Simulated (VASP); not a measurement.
Cr, 3 atoms in the cell. The structure is hexagonal, space group P6/mmm (No. 191). Conventional cell: a = 4.095 Å, b = 4.095 Å, c = 2.200 Å, α = 90.00°, β = 90.00°, γ = 120.00°. Within 2.9 Å of Cr (site symmetry 6/mmm) lie 14 Cr at 2.20 to 2.61 Å. Cr (site symmetry -6m2) has 11 Cr at 2.20 to 2.61 Å within 2.9 Å. This isn't the form of Cr at room conditions, which is bcc.

| Quantity | Value |
| --- | --- |
| Program | VASP 6.6.1 |
| Task | single point |
| Functional | LDA |
| Potentials or basis | VASP PAW LDA potentials, release 64 (Cr_sv) |
| Cutoff | 700 eV |
| k mesh | 10 × 10 × 16 |
| Occupations | fermi-dirac, width 0.1 eV |
| Spin | no spin polarisation |
| Dipole correction | no |
| Further INCAR settings | ALGO = Normal; EDIFF = 1e-06; NBANDS = 28 |

Potentials or basis: VASP PAW LDA potentials, release 64 (Cr_sv).

Launch:

```bash
$ cat potpaw_LDA.64/Cr_sv/POTCAR > POTCAR
$ mpirun -np 1 vasp_std > vasp.out
```

Hardware: 1 thread of Intel(R) Xeon(R) Platinum 8259CL CPU @ 2.50GHz (Skylake/Cascade Lake), with other jobs on the host.

Task: How long does it take, and how much memory?

Result: It took 2.3 min on 1 thread of Intel(R) Xeon(R) Platinum 8259CL CPU @ 2.50GHz (Skylake/Cascade Lake) (shared host), peak memory 0.24 GiB. Counts: scf iterations 15, k points 126.
